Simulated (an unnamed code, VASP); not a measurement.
# Tl: VASP beside the unnamed code

File INCAR:

```
PREC = Accurate
ENCUT = 520
EDIFF = 1E-6
ISMEAR = -1
SIGMA = 0.1
LREAL = F
LASPH = T
NELM = 100
ALGO = Normal
ISIF = 2
LWAVE = F
LCHARG = F
NBANDS = 20
```

KPOINTS

```
regular mesh
0
Gamma
  11 11 6
```

The input POSCAR:

```
Tl
1.0
    3.4014029632      0.0000000000      0.0000000000
   -1.7007014816      2.9457013746      0.0000000000
    0.0000000000      0.0000000000      5.4430041633
Tl
2
Direct
    0.3333333333      0.6666666667      0.2500000000
    0.6666666667      0.3333333333      0.7500000000
```

Input for the unnamed code:

```yaml
crystal:
  lattice:
    - [3.4014029632, 0.0, 0.0]
    - [-1.7007014816, 2.9457013746, 0.0]
    - [0.0, 0.0, 5.4430041633]
  atoms:
    - { symbol: Tl, position: [0.3333333333, 0.6666666667, 0.25] }
    - { symbol: Tl, position: [0.6666666667, 0.3333333333, 0.75] }
hamiltonian:
  xc: lda
  pseudopotentials:
    kind: paw
    paw:
      Tl: "pseudopotentials/Tl.paw"
basis:
  ecutwfc: 500
  fft_grid_basis: typed
kpoints:
  mp_grid: { grid: [11, 11, 6], shift: [0, 0, 0] }
magnetization:
  spin_polarized: false
scf:
  occupations: { method: fermi_dirac, width: 0.1 }
  lower_state_search: "off"
output:
  stress: true
```

Alike in both runs: task single point; functional LDA; k mesh 11 × 11 × 6; occupations fermi-dirac, width 0.1 eV; no spin polarisation.

|  | VASP | unnamed code |
| --- | --- | --- |
| version | VASP 6.6.1 | unnamed code |
| potentials or method | VASP PAW LDA potentials, release 64 (Tl_d), cutoff 520 eV | plane waves (500 eV) with PAW, scalar-relativistic |
| valence electrons in the cell | 26 | 26 |

VASP gave:

| Property | Result |
| --- | --- |
| pressure (GPa) | 0.1 |

Question: Estimate the unnamed code's values.

Answer: Pressure (GPa): 0.0.

LDA's correlation is that of Perdew and Zunger in VASP and of Perdew and Wang (1992) in the unnamed code.

Spin-orbit coupling is off throughout.

Cost of the runs:

- unnamed code: 1.8 s of wall time on 2 threads of an Arm Neoverse V1, started by `dft run input.yaml --threads 2 --pin off --max-ram 5120MiB --backend cpu --events-out ev --progress --plain --runs-dir out`.

Each run was timed once on a shared host, so it is rough. A time includes anything else that the run computed. The unnamed code was a development build. These times show the scale of the cost.
